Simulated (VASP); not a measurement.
# Cr (Im-3m) in VASP: single point with PBE

Aim: the single point of Cr with PBE.

All numbers are computed with VASP 6.6.1; they aren't measurements. Logs are shortened: lines on timing, memory, paths and dates and some standing lists are left out, and cuts for length are marked.

## 1. The cell of the first run

The structure is cubic, space group Im-3m (No. 229). Conventional cell: a = 2.969 Å, b = 2.969 Å, c = 2.969 Å, α = 90.00°, β = 90.00°, γ = 90.00°. Cr (site symmetry m-3m) has 14 Cr at 2.57 to 2.97 Å within 3.4 Å.

## 2. Single point, PBE

POSCAR reads:

```
Cr
1.0
    2.9688993551      0.0000000000      0.0000000000
    0.0000000000      2.9688993551      0.0000000000
    0.0000000000      0.0000000000      2.9688993551
Cr
2
Direct
    0.0000000000      0.0000000000      0.0000000000
    0.5000000000      0.5000000000      0.5000000000
```

INCAR.step1 reads:

```
SYSTEM = Cr
PREC = Accurate
ENCUT = 520
EDIFF = 1E-7
ISMEAR = -1
SIGMA = 0.05
LREAL = .FALSE.
LASPH = .TRUE.
NELM = 80
ALGO = Normal
ISIF = 2
LWAVE = .FALSE.
LCHARG = .TRUE.
LMAXMIX = 4
GGA = PE
NBANDS = 19
```

KPOINTS.step1 reads:

```
regular mesh
0
G
  11 11 11
  0 0 0
```

INCAR.step2 reads:

```
SYSTEM = Cr
PREC = Accurate
ENCUT = 520
EDIFF = 1E-7
ISMEAR = -5
SIGMA = 0.05
LREAL = .FALSE.
LASPH = .TRUE.
NELM = 80
ALGO = Normal
ISIF = 2
LWAVE = .FALSE.
LCHARG = .FALSE.
LMAXMIX = 4
GGA = PE
LORBIT = 11
NBANDS = 19
NEDOS = 1001
ICHARG = 11
```

KPOINTS.step2 reads:

```
regular mesh
0
G
  17 17 17
  0 0 0
```

Potentials or basis: VASP PAW PBE potentials, release 64 (Cr_pv).

On the command line:

```sh
cat potpaw_PBE.64/Cr_pv/POTCAR > POTCAR
cp INCAR.step1 INCAR
cp KPOINTS.step1 KPOINTS
mpirun -np 1 vasp_std > vasp.out
cp INCAR.step2 INCAR
cp KPOINTS.step2 KPOINTS
mpirun -np 1 vasp_std > vasp.out
```

OUTCAR:

```text
SYSTEM = Cr
   PREC = Accurate
   ENCUT = 520
   EDIFF = 1E-7
   ISMEAR = -5
   LREAL = .FALSE.
   LASPH = .TRUE.
   NELM = 80
   ISIF = 2
   GGA = PE
   LORBIT = 11
   ICHARG = 11

 ion  position               nearest neighbor table
   1  0.000  0.000  0.000-   2 2.57   2 2.57   2 2.57   2 2.57   2 2.57   2 2.57   2 2.57   2 2.57

   2  0.500  0.500  0.500-   1 2.57   1 2.57   1 2.57   1 2.57   1 2.57   1 2.57   1 2.57   1 2.57

  LATTYP: Found a simple cubic cell.
 ALAT       =     2.9688993551

  Lattice vectors:

 A1 = (   2.9688993551,   0.0000000000,   0.0000000000)
 A2 = (   0.0000000000,   2.9688993551,   0.0000000000)
 A3 = (   0.0000000000,   0.0000000000,   2.9688993551)

Analysis of symmetry for initial positions (statically):
=====================================================================
 Subroutine PRICEL returns following result:

  LATTYP: Found a body centered cubic cell.
 ALAT       =     2.9688993551

  Lattice vectors:

 A1 = (   1.4844496776,   1.4844496776,  -1.4844496775)
 A2 = (  -1.4844496776,   1.4844496775,   1.4844496775)
 A3 = (   1.4844496776,  -1.4844496775,   1.4844496776)

   2 primitive cells build up your supercell.

 Routine SETGRP: Setting up the symmetry group for a
 simple cubic supercell.

 Subroutine GETGRP returns: Found 48 space group operations
 (whereof 48 operations were pure point group operations)
 out of a pool of 48 trial point group operations.

The static configuration has the point symmetry O_h .

Analysis of symmetry for dynamics (positions and initial velocities):
=====================================================================
 Subroutine PRICEL returns following result:

  LATTYP: Found a body centered cubic cell.
 ALAT       =     2.9688993551

  Lattice vectors:

 A1 = (   1.4844496776,   1.4844496776,  -1.4844496775)
 A2 = (  -1.4844496776,   1.4844496775,   1.4844496775)
 A3 = (   1.4844496776,  -1.4844496775,   1.4844496776)

   2 primitive cells build up your supercell.

 Routine SETGRP: Setting up the symmetry group for a
 simple cubic supercell.

 Subroutine GETGRP returns: Found 48 space group operations
 (whereof 48 operations were pure point group operations)
 out of a pool of 48 trial point group operations.

The dynamic configuration has the point symmetry O_h .

 Subroutine INISYM returns: Found 48 space group operations
 (whereof 48 operations are pure point group operations),
 and found     2 'primitive' translations

----------------------------------------------------------------------------------------

                                     Primitive cell

  volume of cell :      13.0845

  direct lattice vectors                    reciprocal lattice vectors
     1.484449678  1.484449678 -1.484449678     0.336825160  0.336825160  0.000000000
    -1.484449678  1.484449678  1.484449678    -0.000000000  0.336825160  0.336825160
     1.484449678 -1.484449678  1.484449678     0.336825160  0.000000000  0.336825160

  length of vectors
     2.571142263  2.571142263  2.571142263     0.476342709  0.476342709  0.476342709

  position of ions in fractional coordinates (direct lattice)
     0.000000000  0.000000000  0.000000000

  ion indices of the primitive-cell ions
   primitive index   ion index
                 1           1

----------------------------------------------------------------------------------------

 KPOINTS: regular mesh

Automatic generation of k-mesh.
 Grid dimensions read from file:
 generate k-points for:   17   17   17

 Generating k-lattice:

  Cartesian coordinates                     Fractional coordinates (reciprocal lattice)
     0.019813245  0.000000000  0.000000000     0.058823529  0.000000000  0.000000000
     0.000000000  0.019813245  0.000000000     0.000000000  0.058823529  0.000000000
     0.000000000  0.000000000  0.019813245     0.000000000  0.000000000  0.058823529

  Length of vectors
     0.019813245  0.019813245  0.019813245

  Shift w.r.t. Gamma in fractional coordinates (k-lattice)
     0.000000000  0.000000000  0.000000000

 TETIRR: Found   2433 inequivalent tetrahedra from    29478

 Subroutine IBZKPT returns following result:
 ===========================================

 Found    165 irreducible k-points:

 Following reciprocal coordinates:
            Coordinates               Weight
  0.000000  0.000000  0.000000      1.000000
  0.058824  0.000000  0.000000      6.000000
  0.117647  0.000000  0.000000      6.000000
  0.176471  0.000000  0.000000      6.000000
  0.235294  0.000000  0.000000      6.000000
  0.294118  0.000000  0.000000      6.000000
[... 16 lines left out ...]
  0.411765  0.117647  0.000000     24.000000
  0.470588  0.117647  0.000000     24.000000
 [... further k-points ...]
   k-points           NKPTS =    165   k-points in BZ     NKDIM =    165   number of bands    NBANDS=     19
   number of dos      NEDOS =   1001   number of ions     NIONS =      2
   total plane-waves  NPLWV =  13824
   dimension x,y,z NGX =    24 NGY =   24 NGZ =   24
   dimension x,y,z NGXF=    48 NGYF=   48 NGZF=   48
   ions per type =               2
   NGX,Y,Z   is equivalent  to a cutoff of  13.44, 13.44, 13.44 a.u.
   NGXF,Y,Z  is equivalent  to a cutoff of  26.88, 26.88, 26.88 a.u.
 SYSTEM =  Cr
   PREC   = accura    normal or accurate (medium, high low for compatibility)
   ISTART =      0    job   : 0-new  1-cont  2-samecut
   ICHARG =     11    charge: 1-file 2-atom 10-const
   ISPIN  =      1    spin polarized calculation?
   LNONCOLLINEAR =      F non collinear calculations
   LSORBIT =      F    spin-orbit coupling
   LASPH  =      T    aspherical Exc in radial PAW
   ENCUT  =  520.0 eV  38.22 Ry    6.18 a.u.   5.52  5.52  5.52*2*pi/ulx,y,z
   NELM   =     80;   NELMIN=  2; NELMDL=  0     # of ELM steps
   EDIFF  = 0.1E-06   stopping-criterion for ELM
   LREAL  =      F    real-space projection
   EDIFFG = 0.1E-05   stopping-criterion for IOM
   NSW    =      0    number of steps for IOM
   IBRION =     -1    ionic relax: 0-MD 1-quasi-New 2-CG
   NFREE  =      0    steps in history (QN), initial steepest desc. (CG)
   ISIF   =      2    stress and relaxation
   ISYM   =      2    0-nonsym 1-usesym 2-fastsym
   POTIM  = 0.5000    time-step for ionic-motion
   TEBEG  =    0.0;   TEEND  =   0.0 temperature during run
   PSTRESS=    0.0 pullay stress
   NELECT =      24.0000    total number of electrons
   NUPDOWN=      -1.0000    fix difference up-down
   EMIN   =  10.00;   EMAX   =-10.00  energy-range for DOS
   EFERMI =   0.00;   METHOD = LEGACY
   ISMEAR =    -5;   SIGMA  =   0.05  broadening in eV -4-tet -1-fermi 0-gaus
   EFERMI_NEDOS =   21; number of points for ismear=-14 and -15
   IALGO  =     38    algorithm
   IMIX   =      4    mixing-type and parameters
     AMIX     =   0.40;   BMIX     =  1.00
     AMIX_MAG =   1.60;   BMIX_MAG =  1.00
  volume/ion in A,a.u.               =      13.08        88.30
  Fermi-wavevector in a.u.,A,eV,Ry     =   1.590559  3.005721 34.421077  2.529878
  Thomas-Fermi vector in A             =   2.689235
   LORBIT       =     11    0 simple, 1 ext, 2 COOP (PROOUT), +10 PAW based schemes
   GGA     = PE    functional components
   LHFCALC =     F    Hartree Fock is set to
   AEXX    =    0.0000 exact exchange contribution
   IVDW    =     0    specifies the selected vdW correction
   LEPSILON=     F    determine dielectric tensor
   LRPA    =     F    only Hartree local field effects (RPA)
 non-spin polarized calculation
 Fermi weights with tetrahedron method with Bloechl corrections
  energy-cutoff  :      520.00
  volume of cell :       26.17
 maximum number of plane-waves:       739
 NGX is ok and might be reduce to    24

 number of electron      24.0000016 magnetization

 Free energy of the ion-electron system (eV)
  ---------------------------------------------------
  ext. energy  EPLUGINS =         0.00000000
  ---------------------------------------------------
  free energy    TOTEN  =       -18.76150005 eV

  energy without entropy =      -18.76150005  energy(sigma->0) =      -18.76150005

 E-fermi :   9.2753     XC(G=0): -12.9648

 val. band max:        9.3603236777   @ k =   0.4118   0.4118   0.0000
 cond. band min:       9.2550625917   @ k =   0.3529   0.0000   0.0000
 fundamental gap:     -0.1052610860
 Fermi energy:         9.2752734708

 k-point     1 :       0.0000    0.0000    0.0000
  band No.  band energies     occupation
      1     -34.0107      2.00000
      2     -34.0107      2.00000
      3     -34.0107      2.00000
      4     -33.5820      2.00000
      5     -33.5820      2.00000
      6     -33.5820      2.00000
[... 11 lines left out ...]
     18      16.3414      0.00000
     19      16.3457      0.00000

 k-point     2 :       0.0588    0.0000    0.0000
  band No.  band energies     occupation
      1     -34.0107      2.00000
      2     -34.0069      2.00000
      3     -34.0069      2.00000
      4     -33.5894      2.00000
      5     -33.5854      2.00000
      6     -33.5854      2.00000
[... 11 lines left out ...]
     18      16.3410      0.00000
     19      16.3456      0.00000

 k-point     3 :       0.1176    0.0000    0.0000
  band No.  band energies     occupation
      1     -34.0101      2.00000
      2     -33.9954      2.00000
      3     -33.9954      2.00000
      4     -33.6109      2.00000
      5     -33.5955      2.00000
      6     -33.5955      2.00000
[... 11 lines left out ...]
     18      16.3392      0.00000
     19      16.3456      0.00000

 k-point     4 :       0.1765    0.0000    0.0000
  band No.  band energies     occupation
      1     -34.0080      2.00000
      2     -33.9768      2.00000
      3     -33.9768      2.00000
      4     -33.6447      2.00000
      5     -33.6122      2.00000
      6     -33.6122      2.00000
[... 407 lines left out ...]
     18      13.2395      0.00000
     19      16.3446      0.00000

 k-point    23 :       0.4118    0.1176    0.0000
  band No.  band energies     occupation
      1     -34.0181      2.00000
      2     -33.9107      2.00000
      3     -33.8437      2.00000
      4     -33.7883      2.00000
      5     -33.7342      2.00000
      6     -33.6779      2.00000
[... 11 lines left out ...]
     18      12.3469      0.00000
     19      16.3444      0.00000

 k-point    24 :       0.4706    0.1176    0.0000
  band No.  band energies     occupation
      1     -33.9907      2.00000
      2     -33.9545      2.00000
      3     -33.8069      2.00000
      4     -33.7700      2.00000
      5     -33.7500      2.00000
      6     -33.7128      2.00000
[... 11 lines left out ...]
     18      11.6678      0.00000
     19      16.3445      0.00000

 [... further k-points ...]
[... 5 lines left out ...]
  --------------------------------------------------------------------------------------
  -------------------------------------------------------------------------------------
  Total       -4.5449496     -4.5449496     -4.5449496      0.0000000      0.0000000     -0.0000000
  in kB     -278.2615704   -278.2615704   -278.2615704      0.0000000      0.0000000     -0.0000000
  external PRESSURE =    -278.2615704 kB  Pullay stress =       0.0000000 kB

 VOLUME and BASIS-vectors are now :
 -----------------------------------------------------------------------------
  energy-cutoff  :      520.00
  volume of cell :       26.17
      direct lattice vectors                 reciprocal lattice vectors
     2.968899355  0.000000000  0.000000000     0.336825160  0.000000000  0.000000000
     0.000000000  2.968899355  0.000000000     0.000000000  0.336825160  0.000000000
     0.000000000  0.000000000  2.968899355     0.000000000  0.000000000  0.336825160

 POSITION                                       TOTAL-FORCE (eV/Angst)
 -----------------------------------------------------------------------------------
      0.00000      0.00000      0.00000        -0.000000     -0.000000     -0.000000
      1.48445      1.48445      1.48445         0.000000      0.000000      0.000000
 -----------------------------------------------------------------------------------
    total drift:                                0.000000      0.000000     -0.000000

  FREE ENERGIE OF THE ION-ELECTRON SYSTEM (eV)
  ---------------------------------------------------
  free  energy   TOTEN  =       -18.7615000470 eV

  energy  without entropy=      -18.7615000470  energy(sigma->0) =      -18.76150005

 total charge

# of ion       s       p       d       tot
------------------------------------------
    1        0.397   6.333   4.081  10.811
    2        0.397   6.333   4.081  10.811
--------------------------------------------------
tot          0.794  12.667   8.161  21.622
```

Wall time 44 s (1 thread of Intel Xeon Platinum 8259CL at 2.50GHz (Skylake/Cascade Lake), shared host); peak memory 0.18 GiB.

What came out:

* Valence electrons inside the program's atomic spheres: Cr 10.81

Levels at points of the mesh, in eV from the Fermi level:
| k point | band 9 | band 10 | band 11 | band 12 | band 13 | band 14 | band 15 | band 16 |
| --- | --- | --- | --- | --- | --- | --- | --- | --- |
| (0.00, 0.00, 0.00) | -3.58 | -0.75 | -0.75 | -0.75 | 1.00 | 1.00 | 2.06 | 2.06 |

Caveat: the run has no spin polarisation; tetrahedron occupations give inexact forces and stress in metals.
